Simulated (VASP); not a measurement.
# AlAs (F-43m) in VASP: a series of runs

AlAs is run at these levels: PBE; tasks: single point.

Program: VASP 6.6.1. These are calculated values, not measurements. Logs are shortened: lines on timing, memory, paths and dates and some standing lists are left out, and cuts for length are marked.

## Step 1: The cell of the first run

It takes space group F-43m (No. 216, cubic). Conventional cell: a = 5.661 Å, b = 5.661 Å, c = 5.661 Å, α = 90.00°, β = 90.00°, γ = 90.00°. As (site symmetry -43m) has 4 Al at 2.45 Å within 3.2 Å. Within 3.2 Å of Al (site symmetry -43m) lie 4 As at 2.45 Å.

## Step 2: Single point, PBE

Input file INCAR:

```
SYSTEM = AlAs
PREC     = Accurate       ! precision mode
ENCUT    = 500            ! plane-wave cutoff, eV
EDIFF    = 1E-6           ! SCF threshold, eV
ISMEAR   = -1             ! smearing method
SIGMA    = 0.04           ! smearing width, eV
LREAL    = .FALSE.        ! projectors in reciprocal space
LASPH    = .TRUE.         ! aspherical terms in the spheres
NELM     = 120            ! most SCF steps
ALGO     = Normal         ! electronic algorithm
ISIF     = 2              ! what is computed and relaxed
LWAVE    = .FALSE.        ! write WAVECAR
LCHARG   = .FALSE.        ! write CHGCAR
GGA      = PE             ! functional
NBANDS   = 11             ! bands
GGA_COMPAT= .FALSE.
```

Input file KPOINTS:

```
Automatic mesh
0
G
  5 5 5
  0 0 0
```

Input file POSCAR:

```
AlAs
1.0
    0.0000000000      2.8304000000      2.8304000000
    2.8304000000      0.0000000000      2.8304000000
    2.8304000000      2.8304000000      0.0000000000
As Al
1 1
Direct
    0.7500000000      0.7500000000      0.7500000000
    0.0000000000      0.0000000000      0.0000000000
```

Potentials or basis: VASP PAW PBE potentials, release 64 (As, Al).

On the command line:

```bash
> cat potpaw_PBE.64/As/POTCAR potpaw_PBE.64/Al/POTCAR > POTCAR
> mpirun -np 1 vasp_std > vasp.out
```

OUTCAR:

```text
SYSTEM = AlAs
   PREC = Accurate
   ENCUT = 500
   EDIFF = 1E-6
   ISMEAR = -1
   LREAL = .FALSE.
   LASPH = .TRUE.
   NELM = 120
   ISIF = 2
   GGA = PE

 ion  position               nearest neighbor table
   1  0.750  0.750  0.750-   2 2.45   2 2.45   2 2.45   2 2.45
   2  0.000  0.000  0.000-   1 2.45   1 2.45   1 2.45   1 2.45

  LATTYP: Found a face centered cubic cell.
 ALAT       =     5.6608000000

  Lattice vectors:

 A1 = (   0.0000000000,   2.8304000000,   2.8304000000)
 A2 = (   2.8304000000,   0.0000000000,   2.8304000000)
 A3 = (   2.8304000000,   2.8304000000,   0.0000000000)

Analysis of symmetry for initial positions (statically):
=====================================================================
 Subroutine PRICEL returns:
 Original cell was already a primitive cell.

 Routine SETGRP: Setting up the symmetry group for a
 face centered cubic supercell.

 Subroutine GETGRP returns: Found 24 space group operations
 (whereof 24 operations were pure point group operations)
 out of a pool of 48 trial point group operations.

The static configuration has the point symmetry T_d .

Analysis of symmetry for dynamics (positions and initial velocities):
=====================================================================
 Subroutine PRICEL returns:
 Original cell was already a primitive cell.

 Routine SETGRP: Setting up the symmetry group for a
 face centered cubic supercell.

 Subroutine GETGRP returns: Found 24 space group operations
 (whereof 24 operations were pure point group operations)
 out of a pool of 48 trial point group operations.

The dynamic configuration has the point symmetry T_d .

 Subroutine INISYM returns: Found 24 space group operations
 (whereof 24 operations are pure point group operations),
 and found     1 'primitive' translations

----------------------------------------------------------------------------------------

                                     Primitive cell

  volume of cell :      45.3496

  direct lattice vectors                    reciprocal lattice vectors
     0.000000000  2.830400000  2.830400000    -0.176653477  0.176653477  0.176653477
     2.830400000  0.000000000  2.830400000     0.176653477 -0.176653477  0.176653477
     2.830400000  2.830400000  0.000000000     0.176653477  0.176653477 -0.176653477

  length of vectors
     4.002790067  4.002790067  4.002790067     0.305972797  0.305972797  0.305972797

[... 71 lines left out ...]
   ISIF   =      2    stress and relaxation
   ISYM   =      2    0-nonsym 1-usesym 2-fastsym
   POTIM  = 0.5000    time-step for ionic-motion
   TEBEG  =    0.0;   TEEND  =   0.0 temperature during run
   PSTRESS=    0.0 pullay stress
   NELECT =       8.0000    total number of electrons
   NUPDOWN=      -1.0000    fix difference up-down
   EMIN   =  10.00;   EMAX   =-10.00  energy-range for DOS
   EFERMI =   0.00;   METHOD = LEGACY
   ISMEAR =    -1;   SIGMA  =   0.04  broadening in eV -4-tet -1-fermi 0-gaus
   EFERMI_NEDOS =   21; number of points for ismear=-14 and -15
   IALGO  =     38    algorithm
   IMIX   =      4    mixing-type and parameters
     AMIX     =   0.40;   BMIX     =  1.00
     AMIX_MAG =   1.60;   BMIX_MAG =  1.00
  volume/ion in A,a.u.               =      22.67       153.02
  Fermi-wavevector in a.u.,A,eV,Ry     =   0.918150  1.735052 11.469706  0.843000
  Thomas-Fermi vector in A             =   2.043199
   LORBIT       =      0    0 simple, 1 ext, 2 COOP (PROOUT), +10 PAW based schemes
   GGA     = PE    functional components
   LHFCALC =     F    Hartree Fock is set to
   AEXX    =    0.0000 exact exchange contribution
   IVDW    =     0    specifies the selected vdW correction
   LEPSILON=     F    determine dielectric tensor
   LRPA    =     F    only Hartree local field effects (RPA)
 non-spin polarized calculation
  energy-cutoff  :      500.00
  volume of cell :       45.35
 maximum number of plane-waves:      1167
 NGX is ok and might be reduce to    30
   NGX = 15   NGY = 15   NGZ = 15

 number of electron       8.0000000 magnetization

 Free energy of the ion-electron system (eV)
  ---------------------------------------------------
  ext. energy  EPLUGINS =         0.00000000
  ---------------------------------------------------
  free energy    TOTEN  =        -9.33896509 eV

  energy without entropy =       -9.33896509  energy(sigma->0) =       -9.33896509

 E-fermi :   4.7267     XC(G=0):  -9.0343

 val. band max:        3.9041444465   @ k =   0.0000   0.0000   0.0000
 cond. band min:       5.5415274737   @ k =   0.4000   0.4000   0.0000
 fundamental gap:      1.6373830272
 Fermi energy:         4.7266715539

 k-point     1 :       0.0000    0.0000    0.0000
  band No.  band energies     occupation
      1      -7.9608      2.00000
      2       3.9041      2.00000
      3       3.9041      2.00000
      4       3.9041      2.00000
      5       5.9627      0.00000
      6       8.1809      0.00000
      7       8.1809      0.00000
      8       8.1809      0.00000
      9      12.7687      0.00000
     10      12.9061      0.00000
     11      12.9061      0.00000
[... 113 lines left out ...]
 k-point    10 :      -0.4000    0.4000    0.2000
  band No.  band energies     occupation
      1      -6.1401      2.00000
      2      -1.0971      2.00000
      3       0.7748      2.00000
      4       1.6819      2.00000
      5       7.7917      0.00000
      6       8.7924      0.00000
      7       9.1741      0.00000
      8      12.3481      0.00000
      9      13.0755      0.00000
     10      14.6638      0.00000
     11      17.8169      0.00000

------------------------ aborting loop because EDIFF is reached ----------------------------------------

  FORCE on cell =-STRESS in cart. coord.  units (eV):
  Direction    XX          YY          ZZ          XY          YZ          ZX
  --------------------------------------------------------------------------------------
  -------------------------------------------------------------------------------------
  Total        0.8060107      0.8060107      0.8060107     -0.0000000      0.0000000     -0.0000000
  in kB       28.4759333     28.4759333     28.4759333     -0.0000000      0.0000000     -0.0000000
  external PRESSURE =      28.4759333 kB  Pullay stress =       0.0000000 kB

 VOLUME and BASIS-vectors are now :
 -----------------------------------------------------------------------------
  energy-cutoff  :      500.00
  volume of cell :       45.35
      direct lattice vectors                 reciprocal lattice vectors
     0.000000000  2.830400000  2.830400000    -0.176653477  0.176653477  0.176653477
     2.830400000  0.000000000  2.830400000     0.176653477 -0.176653477  0.176653477
     2.830400000  2.830400000  0.000000000     0.176653477  0.176653477 -0.176653477

 POSITION                                       TOTAL-FORCE (eV/Angst)
 -----------------------------------------------------------------------------------
      4.24560      4.24560      4.24560         0.000000      0.000000      0.000000
      0.00000      0.00000      0.00000        -0.000000     -0.000000     -0.000000
 -----------------------------------------------------------------------------------
    total drift:                                0.000000      0.000000      0.000000

  FREE ENERGIE OF THE ION-ELECTRON SYSTEM (eV)
  ---------------------------------------------------
  free  energy   TOTEN  =        -9.3389650896 eV

  energy  without entropy=       -9.3389650895  energy(sigma->0) =       -9.33896509
```

stdout:

```text
POSCAR found type information on POSCAR AsAl
 POSCAR found :  2 types and       2 ions
 scaLAPACK will be used
 LDA part: xc-table for (Slater+PW92), standard interpolation
 POSCAR, INCAR and KPOINTS ok, starting setup
 FFT: planning ... GRIDC
 FFT: planning ... GRID_SOFT
 FFT: planning ... GRID
 WAVECAR not read
 entering main loop
```

It took 5.3 s on 1 thread of Intel Xeon Platinum 8488C (Sapphire Rapids), shared host; peak memory 0.15 GiB.

What came out:

| Quantity | Value |
| --- | --- |
| Free energy | -9.3390 eV |
| Pressure | 2.8 GPa |
| Band gap on the k mesh | 1.64 eV (least direct gap 2.06 eV) |

Caveat: an odd mesh through Γ misses points on the zone boundary, where band edges can lie.

## Step 3: Single point, PBE

Input file INCAR:

```
  PREC = Accurate
  ENCUT = 500
  EDIFF = 1E-6
  ISMEAR = 0
  SIGMA = 0.014
  LREAL = F
  LASPH = T
  NELM = 120
  ALGO = Normal
  ISIF = 2
  LWAVE = F
  LCHARG = F
  GGA = PE
  NBANDS = 11
  GGA_COMPAT = F
```

Input file KPOINTS:

```
regular mesh
0
Gamma
  8 8 8
```

POSCAR is that of step 2.

Potentials or basis: VASP PAW PBE potentials, release 64 (As, Al).

On the command line:

```bash
> cat potpaw_PBE.64/As/POTCAR potpaw_PBE.64/Al/POTCAR > POTCAR
> mpirun -np 1 vasp_std > vasp.out
```

OUTCAR:

```text
PREC = Accurate
   ENCUT = 500
   EDIFF = 1E-6
   ISMEAR = 0
   LREAL = F
   LASPH = T
   NELM = 120
   ISIF = 2
   GGA = PE

 ion  position               nearest neighbor table
   1  0.750  0.750  0.750-   2 2.45   2 2.45   2 2.45   2 2.45
   2  0.000  0.000  0.000-   1 2.45   1 2.45   1 2.45   1 2.45

  LATTYP: Found a face centered cubic cell.
 ALAT       =     5.6608000000

  Lattice vectors:

 A1 = (   0.0000000000,   2.8304000000,   2.8304000000)
 A2 = (   2.8304000000,   0.0000000000,   2.8304000000)
 A3 = (   2.8304000000,   2.8304000000,   0.0000000000)

Analysis of symmetry for initial positions (statically):
=====================================================================
 Subroutine PRICEL returns:
 Original cell was already a primitive cell.

 Routine SETGRP: Setting up the symmetry group for a
 face centered cubic supercell.

 Subroutine GETGRP returns: Found 24 space group operations
 (whereof 24 operations were pure point group operations)
 out of a pool of 48 trial point group operations.

The static configuration has the point symmetry T_d .

Analysis of symmetry for dynamics (positions and initial velocities):
=====================================================================
 Subroutine PRICEL returns:
 Original cell was already a primitive cell.

 Routine SETGRP: Setting up the symmetry group for a
 face centered cubic supercell.

 Subroutine GETGRP returns: Found 24 space group operations
 (whereof 24 operations were pure point group operations)
 out of a pool of 48 trial point group operations.

The dynamic configuration has the point symmetry T_d .

 Subroutine INISYM returns: Found 24 space group operations
 (whereof 24 operations are pure point group operations),
 and found     1 'primitive' translations

----------------------------------------------------------------------------------------

                                     Primitive cell

  volume of cell :      45.3496

  direct lattice vectors                    reciprocal lattice vectors
     0.000000000  2.830400000  2.830400000    -0.176653477  0.176653477  0.176653477
[... 118 lines left out ...]
 Gauss-broadening in eV      SIGMA  =   0.01
  energy-cutoff  :      500.00
  volume of cell :       45.35
 maximum number of plane-waves:      1174
 NGX is ok and might be reduce to    30
   NGX = 15   NGY = 15   NGZ = 15

 number of electron       8.0000000 magnetization

 Free energy of the ion-electron system (eV)
  ---------------------------------------------------
  ext. energy  EPLUGINS =         0.00000000
  ---------------------------------------------------
  free energy    TOTEN  =        -9.37337491 eV

  energy without entropy =       -9.37337491  energy(sigma->0) =       -9.37337491

 E-fermi :   3.9455     XC(G=0):  -9.0416

 val. band max:        3.8894435196   @ k =   0.0000   0.0000   0.0000
 cond. band min:       5.3241035171   @ k =   0.5000   0.5000   0.0000
 fundamental gap:      1.4346599974
 Fermi energy:         3.9455326329

 k-point     1 :       0.0000    0.0000    0.0000
  band No.  band energies     occupation
      1      -7.9754      2.00000
      2       3.8894      2.00000
      3       3.8894      2.00000
      4       3.8894      2.00000
      5       5.9506      0.00000
      6       8.1766      0.00000
      7       8.1766      0.00000
      8       8.1766      0.00000
      9      12.7603      0.00000
     10      12.9008      0.00000
     11      12.9008      0.00000
[... 309 lines left out ...]
 k-point    24 :      -0.3750    0.2500    0.1250
  band No.  band energies     occupation
      1      -6.2915      2.00000
      2      -1.3725      2.00000
      3       1.1989      2.00000
      4       2.3470      2.00000
      5       7.5594      0.00000
      6       8.1347      0.00000
      7      10.5704      0.00000
      8      11.5338      0.00000
      9      12.2501      0.00000
     10      14.9028      0.00000
     11      16.1901      0.00000

 [... further k-points ...]

------------------------ aborting loop because EDIFF is reached ----------------------------------------

  FORCE on cell =-STRESS in cart. coord.  units (eV):
  Direction    XX          YY          ZZ          XY          YZ          ZX
  --------------------------------------------------------------------------------------
  -------------------------------------------------------------------------------------
  Total        0.7846644      0.7846644      0.7846644      0.0000000      0.0000000      0.0000000
  in kB       27.7217779     27.7217779     27.7217779      0.0000000      0.0000000      0.0000000
  external PRESSURE =      27.7217779 kB  Pullay stress =       0.0000000 kB

 VOLUME and BASIS-vectors are now :
 -----------------------------------------------------------------------------
  energy-cutoff  :      500.00
  volume of cell :       45.35
      direct lattice vectors                 reciprocal lattice vectors
     0.000000000  2.830400000  2.830400000    -0.176653477  0.176653477  0.176653477
     2.830400000  0.000000000  2.830400000     0.176653477 -0.176653477  0.176653477
     2.830400000  2.830400000  0.000000000     0.176653477  0.176653477 -0.176653477

 POSITION                                       TOTAL-FORCE (eV/Angst)
 -----------------------------------------------------------------------------------
      4.24560      4.24560      4.24560        -0.000000     -0.000000     -0.000000
      0.00000      0.00000      0.00000         0.000000      0.000000      0.000000
 -----------------------------------------------------------------------------------
    total drift:                                0.000000      0.000000      0.000000

  FREE ENERGIE OF THE ION-ELECTRON SYSTEM (eV)
  ---------------------------------------------------
  free  energy   TOTEN  =        -9.3733749067 eV

  energy  without entropy=       -9.3733749067  energy(sigma->0) =       -9.37337491
```

OSZICAR:

```text
N       E                     dE             d eps       ncg     rms          rms(c)
DAV:   1     0.138491628236E+02    0.13849E+02   -0.28287E+03   638   0.521E+02
DAV:   2    -0.849408590783E+01   -0.22343E+02   -0.20980E+02   810   0.881E+01
DAV:   3    -0.958731181990E+01   -0.10932E+01   -0.10907E+01   808   0.189E+01
DAV:   4    -0.959608886034E+01   -0.87770E-02   -0.87761E-02   757   0.204E+00
DAV:   5    -0.959626060174E+01   -0.17174E-03   -0.17174E-03   748   0.279E-01    0.322E+00
DAV:   6    -0.940608242446E+01    0.19018E+00   -0.33315E-01   695   0.209E+00    0.187E+00
DAV:   7    -0.937255233407E+01    0.33530E-01   -0.16851E-01   728   0.161E+00    0.680E-01
DAV:   8    -0.937312848366E+01   -0.57615E-03   -0.11213E-02   689   0.496E-01    0.109E-01
DAV:   9    -0.937324119325E+01   -0.11271E-03   -0.40709E-04   779   0.116E-01    0.607E-02
DAV:  10    -0.937337130734E+01   -0.13011E-03   -0.17343E-04   687   0.706E-02    0.683E-03
DAV:  11    -0.937337504114E+01   -0.37338E-05   -0.19761E-05   775   0.192E-02    0.590E-03
DAV:  12    -0.937337490670E+01    0.13444E-06   -0.19462E-06   704   0.674E-03
   1 F= -.93733749E+01 E0= -.93733749E+01  d E =-.494914E-11
```

Run time: 11 s. Hardware: 1 thread of Intel Xeon Platinum 8488C (Sapphire Rapids), shared host; peak memory 0.16 GiB.

Results:

```yaml
Free_energy: -9.3734 eV
Pressure: 2.8 GPa
Band_gap_on_the_k_mesh: 1.43 eV (least direct gap 2.06 eV)
```

(Continued in part 2 of 2.)
